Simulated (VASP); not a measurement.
A run of VASP 6.6.1 is set up as follows.

INCAR

```
SYSTEM = BaAgF3
ALGO = Normal
EDIFF = 1E-6
ENCUT = 600
GGA = PE
GGA_COMPAT = .FALSE.
ISIF = 2
ISMEAR = 0
LASPH = .TRUE.
LCHARG = .FALSE.
LREAL = .FALSE.
LWAVE = .FALSE.
NBANDS = 29
NELM = 120
PREC = Accurate
SIGMA = 0.15
```

KPOINTS

```
k-points
0
G
  3 3 3
  0 0 0
```

Contents of POSCAR:

```
BaAgF3
1.0
    5.0301555661      0.0000000000      0.0000000000
    0.0000000000      5.0344450726      0.0000000000
    0.0000000000      0.0000000000      5.0405185492
Ba Ag F
1 1 3
Direct
    0.5000000000      0.5000000000      0.5000000000
    0.0000000000      0.0000000000      0.0000000000
    0.0000000000      0.5000000000      0.5000000000
    0.5000000000      0.5000000000      0.0000000000
    0.5000000000      0.0000000000      0.5000000000
```

Potentials or basis: VASP PAW PBE potentials, release 64 (Ba_sv, Ag, F).

Launch:

```bash
$ cat potpaw_PBE.64/Ba_sv/POTCAR potpaw_PBE.64/Ag/POTCAR potpaw_PBE.64/F/POTCAR > POTCAR
$ mpirun -np 1 vasp_std > vasp.out
```

Problem. Predict the pressure.

Solution. 0.7 GPa.

Problem. What does it give for the band gap on the k mesh?

Solution. 1.16 eV.

Stress tensor (GPa, compression positive):
```
0.79 0.00 0.00
0.00 0.73 0.00
0.00 0.00 0.64
```

Caveat: spin-orbit coupling is left out, which moves the levels of the heavy elements.

The PBE single point behind this (5 atoms in its input) took 48 s of wall time on one MPI rank of Intel Xeon 8481C. The host was shared with other jobs.
